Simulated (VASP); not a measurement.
# K2As6Pt (Fm-3m) in VASP: single point with r2SCAN

Aim: the single point of K2As6Pt with r2SCAN.

All numbers are computed with VASP 6.6.1; they aren't measurements. Logs are shortened: lines on timing, memory, paths and dates and some standing lists are left out, and cuts for length are marked.

## 1. The cell of the first run

It takes space group Fm-3m (No. 225, cubic). Conventional cell: a = 9.150 Å, b = 9.150 Å, c = 9.150 Å, α = 90.00°, β = 90.00°, γ = 90.00°. Within 4.3 Å of K (site symmetry -43m) lie 12 As at 3.24 Å and 4 Pt at 3.96 Å. Pt (site symmetry m-3m) has 6 As at 2.19 Å within 2.9 Å. As (site symmetry 4mm) has 1 Pt at 2.19 Å within 2.9 Å.

## 2. Single point, r2SCAN

The input, POSCAR:

```
K2As6Pt
1.0
    0.0000000000      4.5748300000      4.5748300000
    4.5748300000      0.0000000000      4.5748300000
    4.5748300000      4.5748300000      0.0000000000
K Pt As
2 1 6
Direct
    0.2500000000      0.2500000000      0.2500000000
    0.7500000000      0.7500000000      0.7500000000
    0.0000000000      0.0000000000      0.0000000000
    0.7609800000      0.2390200000      0.2390200000
    0.2390200000      0.7609800000      0.2390200000
    0.2390200000      0.7609800000      0.7609800000
    0.7609800000      0.2390200000      0.7609800000
    0.2390200000      0.2390200000      0.7609800000
    0.7609800000      0.7609800000      0.2390200000
```

The input, INCAR.step1:

```
SYSTEM = K2As6Pt
ALGO = Normal
EDIFF = 1E-5
ENCUT = 550
GGA = PE
GGA_COMPAT = .False.
ISMEAR = 1
LASPH = .True.
LCHARG = .False.
LREAL = .False.
LWAVE = .True.
NBANDS = 39
NELM = 120
PREC = Accurate
SIGMA = 0.0107
```

The input, INCAR.step2:

```
SYSTEM = K2As6Pt
ALGO = Normal
EDIFF = 1E-6
ENCUT = 550
GGA_COMPAT = .False.
ISIF = 2
ISMEAR = 1
ISTART = 1
LASPH = .True.
LCHARG = .False.
LMIXTAU = .True.
LREAL = .False.
LWAVE = .False.
METAGGA = R2SCAN
NBANDS = 39
NELM = 120
PREC = Accurate
SIGMA = 0.0107
```

The input, KPOINTS:

```
k-points
0
Gamma
  5 5 5
  0 0 0
```

Potentials or basis: VASP PAW PBE potentials, release 64 (K_sv, Pt, As).

Started as:

```sh
$ cat potpaw_PBE.64/K_sv/POTCAR potpaw_PBE.64/Pt/POTCAR potpaw_PBE.64/As/POTCAR > POTCAR
$ cp INCAR.step1 INCAR
$ mpirun -np 1 vasp_std > vasp.out
$ cp INCAR.step2 INCAR
$ mpirun -np 1 vasp_std > vasp.out
```

OUTCAR:

```text
SYSTEM = K2As6Pt
   EDIFF = 1E-6
   ENCUT = 550
   ISIF = 2
   ISMEAR = 1
   ISTART = 1
   LASPH = .True.
   LREAL = .False.
   METAGGA = R2SCAN
   NELM = 120
   PREC = Accurate

 ion  position               nearest neighbor table
   1  0.250  0.250  0.250-   9 3.24   9 3.24   8 3.24   8 3.24   6 3.24   7 3.24   6 3.24   7 3.24
                             4 3.24   4 3.24   5 3.24   5 3.24
   2  0.750  0.750  0.750-   9 3.24   9 3.24   8 3.24   8 3.24   5 3.24   7 3.24   4 3.24   7 3.24
                             6 3.24   5 3.24   6 3.24   4 3.24
   3  0.000  0.000  0.000-   4 2.19   5 2.19   6 2.19   7 2.19   8 2.19   9 2.19
   4  0.761  0.239  0.239-   3 2.19   2 3.24   1 3.24   2 3.24   1 3.24
   5  0.239  0.761  0.239-   3 2.19   2 3.24   1 3.24   2 3.24   1 3.24
   6  0.239  0.761  0.761-   3 2.19   2 3.24   2 3.24   1 3.24   1 3.24
   7  0.761  0.239  0.761-   3 2.19   2 3.24   2 3.24   1 3.24   1 3.24
   8  0.239  0.239  0.761-   3 2.19   2 3.24   1 3.24   2 3.24   1 3.24
   9  0.761  0.761  0.239-   3 2.19   2 3.24   2 3.24   1 3.24   1 3.24

  LATTYP: Found a face centered cubic cell.
 ALAT       =     9.1496600000

  Lattice vectors:

 A1 = (   0.0000000000,   4.5748300000,   4.5748300000)
 A2 = (   4.5748300000,   0.0000000000,   4.5748300000)
 A3 = (   4.5748300000,   4.5748300000,   0.0000000000)

Analysis of symmetry for initial positions (statically):
=====================================================================
 Subroutine PRICEL returns:
 Original cell was already a primitive cell.

 Routine SETGRP: Setting up the symmetry group for a
 face centered cubic supercell.

 Subroutine GETGRP returns: Found 48 space group operations
 (whereof 48 operations were pure point group operations)
 out of a pool of 48 trial point group operations.

The static configuration has the point symmetry O_h .

Analysis of symmetry for dynamics (positions and initial velocities):
=====================================================================
 Subroutine PRICEL returns:
 Original cell was already a primitive cell.

 Routine SETGRP: Setting up the symmetry group for a
 face centered cubic supercell.

 Subroutine GETGRP returns: Found 48 space group operations
 (whereof 48 operations were pure point group operations)
 out of a pool of 48 trial point group operations.

The dynamic configuration has the point symmetry O_h .

 Subroutine INISYM returns: Found 48 space group operations
 (whereof 48 operations are pure point group operations),
 and found     1 'primitive' translations

----------------------------------------------------------------------------------------

                                     Primitive cell

  volume of cell :     191.4939

  direct lattice vectors                    reciprocal lattice vectors
     0.000000000  4.574830000  4.574830000    -0.109293679  0.109293679  0.109293679
     4.574830000  0.000000000  4.574830000     0.109293679 -0.109293679  0.109293679
     4.574830000  4.574830000  0.000000000     0.109293679  0.109293679 -0.109293679

  length of vectors
     6.469786632  6.469786632  6.469786632     0.189302204  0.189302204  0.189302204

  position of ions in fractional coordinates (direct lattice)
     0.250000000  0.250000000  0.250000000
     0.750000000  0.750000000  0.750000000
     0.000000000  0.000000000  0.000000000
     0.760980000  0.239020000  0.239020000
     0.239020000  0.760980000  0.239020000
     0.239020000  0.760980000  0.760980000
     0.760980000  0.239020000  0.760980000
     0.239020000  0.239020000  0.760980000
     0.760980000  0.760980000  0.239020000

  ion indices of the primitive-cell ions
   primitive index   ion index
                 1           1
                 2           2
                 3           3
                 4           4
                 5           5
                 6           6
                 7           7
                 8           8
                 9           9

----------------------------------------------------------------------------------------

 KPOINTS: k-points

Automatic generation of k-mesh.
 Grid dimensions read from file:
 generate k-points for:    5    5    5

 Generating k-lattice:

  Cartesian coordinates                     Fractional coordinates (reciprocal lattice)
    -0.021858736  0.021858736  0.021858736     0.200000000  0.000000000  0.000000000
     0.021858736 -0.021858736  0.021858736     0.000000000  0.200000000  0.000000000
     0.021858736  0.021858736 -0.021858736     0.000000000  0.000000000  0.200000000

  Length of vectors
     0.037860441  0.037860441  0.037860441

  Shift w.r.t. Gamma in fractional coordinates (k-lattice)
     0.000000000  0.000000000  0.000000000

 Subroutine IBZKPT returns following result:
 ===========================================

 Found     10 irreducible k-points:

 Following reciprocal coordinates:
            Coordinates               Weight
  0.000000  0.000000  0.000000      1.000000
  0.200000  0.000000  0.000000      8.000000
  0.400000  0.000000  0.000000      8.000000
  0.200000  0.200000  0.000000      6.000000
  0.400000  0.200000  0.000000     24.000000
 -0.400000  0.200000  0.000000     24.000000
 -0.200000  0.200000  0.000000     12.000000
  0.400000  0.400000  0.000000      6.000000
 -0.400000  0.400000  0.000000     12.000000
 -0.400000  0.400000  0.200000     24.000000
   k-points           NKPTS =     10   k-points in BZ     NKDIM =     10   number of bands    NBANDS=     39
   number of dos      NEDOS =    301   number of ions     NIONS =      9
   total plane-waves  NPLWV = 125000
   dimension x,y,z NGX =    50 NGY =   50 NGZ =   50
   dimension x,y,z NGXF=   100 NGYF=  100 NGZF=  100
   ions per type =               2   1   6
   NGX,Y,Z   is equivalent  to a cutoff of  12.85, 12.85, 12.85 a.u.
   NGXF,Y,Z  is equivalent  to a cutoff of  25.70, 25.70, 25.70 a.u.
 SYSTEM =  K2As6Pt
   PREC   = accura    normal or accurate (medium, high low for compatibility)
   ISTART =      1    job   : 0-new  1-cont  2-samecut
   ICHARG =      0    charge: 1-file 2-atom 10-const
   ISPIN  =      1    spin polarized calculation?
   LNONCOLLINEAR =      F non collinear calculations
   LSORBIT =      F    spin-orbit coupling
   LASPH  =      T    aspherical Exc in radial PAW
   ENCUT  =  550.0 eV  40.42 Ry    6.36 a.u.  12.37 12.37 12.37*2*pi/ulx,y,z
   NELM   =    120;   NELMIN=  2; NELMDL=  0     # of ELM steps
   EDIFF  = 0.1E-05   stopping-criterion for ELM
   LREAL  =      F    real-space projection
   EDIFFG = 0.1E-04   stopping-criterion for IOM
   NSW    =      0    number of steps for IOM
   IBRION =     -1    ionic relax: 0-MD 1-quasi-New 2-CG
   NFREE  =      0    steps in history (QN), initial steepest desc. (CG)
   ISIF   =      2    stress and relaxation
   ISYM   =      2    0-nonsym 1-usesym 2-fastsym
   POTIM  = 0.5000    time-step for ionic-motion
   TEBEG  =    0.0;   TEEND  =   0.0 temperature during run
   PSTRESS=    0.0 pullay stress
   NELECT =      58.0000    total number of electrons
   NUPDOWN=      -1.0000    fix difference up-down
   EMIN   =  10.00;   EMAX   =-10.00  energy-range for DOS
   EFERMI =   0.00;   METHOD = LEGACY
   ISMEAR =     1;   SIGMA  =   0.01  broadening in eV -4-tet -1-fermi 0-gaus
   EFERMI_NEDOS =   21; number of points for ismear=-14 and -15
   IALGO  =     38    algorithm
   IMIX   =      4    mixing-type and parameters
     AMIX     =   0.40;   BMIX     =  1.00
     AMIX_MAG =   1.60;   BMIX_MAG =  1.00
  volume/ion in A,a.u.               =      21.28       143.58
  Fermi-wavevector in a.u.,A,eV,Ry     =   1.099426  2.077613 16.445862  1.208737
  Thomas-Fermi vector in A             =   2.235820
   LORBIT       =      0    0 simple, 1 ext, 2 COOP (PROOUT), +10 PAW based schemes
   METAGGA = R2SCAN    functional components
   LHFCALC =     F    Hartree Fock is set to
   AEXX    =    0.0000 exact exchange contribution
   IVDW    =     0    specifies the selected vdW correction
   LEPSILON=     F    determine dielectric tensor
   LRPA    =     F    only Hartree local field effects (RPA)
 non-spin polarized calculation
 Methfessel and Paxton  Order N= 1 SIGMA  =   0.01
  energy-cutoff  :      550.00
  volume of cell :      191.49
 maximum number of plane-waves:      5654
 NGX is ok and might be reduce to    50

 number of electron      57.9999995 magnetization

 Free energy of the ion-electron system (eV)
  ---------------------------------------------------
  ext. energy  EPLUGINS =         0.00000000
  ---------------------------------------------------
  free energy    TOTEN  =      -145.06759135 eV

  energy without entropy =     -145.06706003  energy(sigma->0) =     -145.06741424

 E-fermi :   4.7135     XC(G=0): -10.5462

 val. band max:        4.7124449804   @ k =   0.4000   0.2000   0.0000
 cond. band min:       4.7383256552   @ k =  -0.4000   0.4000   0.2000
 fundamental gap:      0.0258806747
 Fermi energy:         4.7135411780

 k-point     1 :       0.0000    0.0000    0.0000
  band No.  band energies     occupation
      1     -26.4545      2.00000
      2     -26.4437      2.00000
      3     -10.1268      2.00000
      4      -9.3941      2.00000
      5      -9.3941      2.00000
      6      -9.3941      2.00000
[... 31 lines left out ...]
     38       9.2879      0.00000
     39       9.2879      0.00000

 k-point     2 :       0.2000    0.0000    0.0000
  band No.  band energies     occupation
      1     -26.4534      2.00000
      2     -26.4447      2.00000
      3     -10.1613      2.00000
      4      -9.4284      2.00000
      5      -9.3970      2.00000
      6      -9.3970      2.00000
[... 31 lines left out ...]
     38       9.6805      0.00000
     39       9.6805      0.00000

 k-point     3 :       0.4000    0.0000    0.0000
  band No.  band energies     occupation
      1     -26.4506      2.00000
      2     -26.4473      2.00000
      3     -10.1879      2.00000
      4      -9.4902      2.00000
      5      -9.3941      2.00000
      6      -9.3941      2.00000
[... 31 lines left out ...]
     38       9.7316      0.00000
     39      10.1609      0.00000

 k-point     4 :       0.2000    0.2000    0.0000
  band No.  band energies     occupation
      1     -26.4532      2.00000
      2     -26.4449      2.00000
      3     -10.1825      2.00000
      4      -9.4452      2.00000
      5      -9.4452      2.00000
      6      -9.3494      2.00000
[... 31 lines left out ...]
     38       9.4644      0.00000
     39      10.3337      0.00000

 k-point     5 :       0.4000    0.2000    0.0000
  band No.  band energies     occupation
      1     -26.4513      2.00000
      2     -26.4466      2.00000
      3     -10.2143      2.00000
      4      -9.5143      2.00000
      5      -9.4717      2.00000
      6      -9.3400      2.00000
[... 31 lines left out ...]
     38      10.2220      0.00000
     39      10.2638      0.00000

 k-point     6 :      -0.4000    0.2000    0.0000
  band No.  band energies     occupation
      1     -26.4493      2.00000
      2     -26.4486      2.00000
      3     -10.2069      2.00000
      4      -9.5617      2.00000
      5      -9.4522      2.00000
      6      -9.3921      2.00000
[... 31 lines left out ...]
     38      10.4325      0.00000
     39      10.6070      0.00000

 k-point     7 :      -0.2000    0.2000    0.0000
  band No.  band energies     occupation
      1     -26.4519      2.00000
      2     -26.4461      2.00000
      3     -10.1907      2.00000
      4      -9.4972      2.00000
      5      -9.4179      2.00000
      6      -9.3917      2.00000
[... 31 lines left out ...]
     38       9.8323      0.00000
     39       9.9594      0.00000

 k-point     8 :       0.4000    0.4000    0.0000
  band No.  band energies     occupation
      1     -26.4510      2.00000
      2     -26.4468      2.00000
      3     -10.2650      2.00000
      4      -9.5222      2.00000
      5      -9.5222      2.00000
      6      -9.2866      2.00000
[... 31 lines left out ...]
     38      10.8242      0.00000
     39      11.0224      0.00000

 k-point     9 :      -0.4000    0.4000    0.0000
  band No.  band energies     occupation
      1     -26.4500      2.00000
      2     -26.4478      2.00000
      3     -10.2515      2.00000
      4      -9.5733      2.00000
      5      -9.5152      2.00000
      6      -9.3214      2.00000
[... 31 lines left out ...]
     38      10.8563      0.00000
     39      11.2066      0.00000

 k-point    10 :      -0.4000    0.4000    0.2000
  band No.  band energies     occupation
      1     -26.4498      2.00000
      2     -26.4480      2.00000
      3     -10.2297      2.00000
      4      -9.6039      2.00000
      5      -9.4481      2.00000
      6      -9.3880      2.00000
[... 31 lines left out ...]
     38      10.8141      0.00000
     39      11.2072      0.00000

------------------------ aborting loop because EDIFF is reached ----------------------------------------

  FORCE on cell =-STRESS in cart. coord.  units (eV):
  Direction    XX          YY          ZZ          XY          YZ          ZX
  --------------------------------------------------------------------------------------
  -------------------------------------------------------------------------------------
  Total       30.8076301     30.8076301     30.8076301      0.0000000     -0.0000000      0.0000000
  in kB      257.7590945    257.7590945    257.7590945      0.0000000     -0.0000000      0.0000000
  external PRESSURE =     257.7590945 kB  Pullay stress =       0.0000000 kB

 VOLUME and BASIS-vectors are now :
 -----------------------------------------------------------------------------
  energy-cutoff  :      550.00
  volume of cell :      191.49
      direct lattice vectors                 reciprocal lattice vectors
     0.000000000  4.574830000  4.574830000    -0.109293679  0.109293679  0.109293679
     4.574830000  0.000000000  4.574830000     0.109293679 -0.109293679  0.109293679
     4.574830000  4.574830000  0.000000000     0.109293679  0.109293679 -0.109293679

 POSITION                                       TOTAL-FORCE (eV/Angst)
 -----------------------------------------------------------------------------------
      2.28742      2.28742      2.28742         0.000000     -0.000000      0.000000
      6.86225      6.86225      6.86225        -0.000000     -0.000000     -0.000000
      0.00000      0.00000      0.00000        -0.000000     -0.000000      0.000000
      2.18695      4.57483      4.57483         6.982766     -0.000000      0.000000
      4.57483      2.18695      4.57483        -0.000000      6.982766      0.000000
      6.96271      4.57483      4.57483        -6.982766     -0.000000      0.000000
      4.57483      6.96271      4.57483        -0.000000     -6.982766      0.000000
      4.57483      4.57483      2.18695        -0.000000     -0.000000      6.982766
      4.57483      4.57483      6.96271        -0.000000     -0.000000     -6.982766
 -----------------------------------------------------------------------------------
    total drift:                                0.000000      0.000000      0.000000

  FREE ENERGIE OF THE ION-ELECTRON SYSTEM (eV)
  ---------------------------------------------------
  free  energy   TOTEN  =      -145.0675913462 eV

  energy  without entropy=     -145.0670600334  energy(sigma->0) =     -145.06741424
```

It took 6.8 min on 1 thread of Intel Xeon (Emerald Rapids), shared host; peak memory 0.44 GiB.

Results:

* Free energy: -145.0676 eV
* Pressure: 25.8 GPa
* Largest force: 6.983 eV/Å
* Band gap on the k mesh: zero (bands 29 and 30 overlap by 0.20 eV)

Forces on the atoms (eV/Å):
```
K    0.000  0.000  0.000
K    0.000  0.000  0.000
Pt   0.000  0.000  0.000
As   6.983  0.000  0.000
As   0.000  6.983  0.000
As  -6.983  0.000  0.000
As   0.000 -6.983  0.000
As   0.000  0.000  6.983
As   0.000  0.000 -6.983
```

Levels at points of the mesh, in eV from the Fermi level:
```tsv
k point	band 25	band 26	band 27	band 28	band 29	band 30	band 31	band 32	band 33	band 34
(0.00, 0.00, 0.00)	-2.08	-2.08	-0.14	-0.14	-0.14	1.99	1.99	1.99	2.85	2.85
```

Caveat: the cell stands under pressure; the PAW data sets were made with another functional, which shifts forces and pressure a little; spin-orbit coupling is left out, which moves the levels of the heavy elements.

The gap in the log of VASP goes by the Fermi energy; the results here count the filled bands.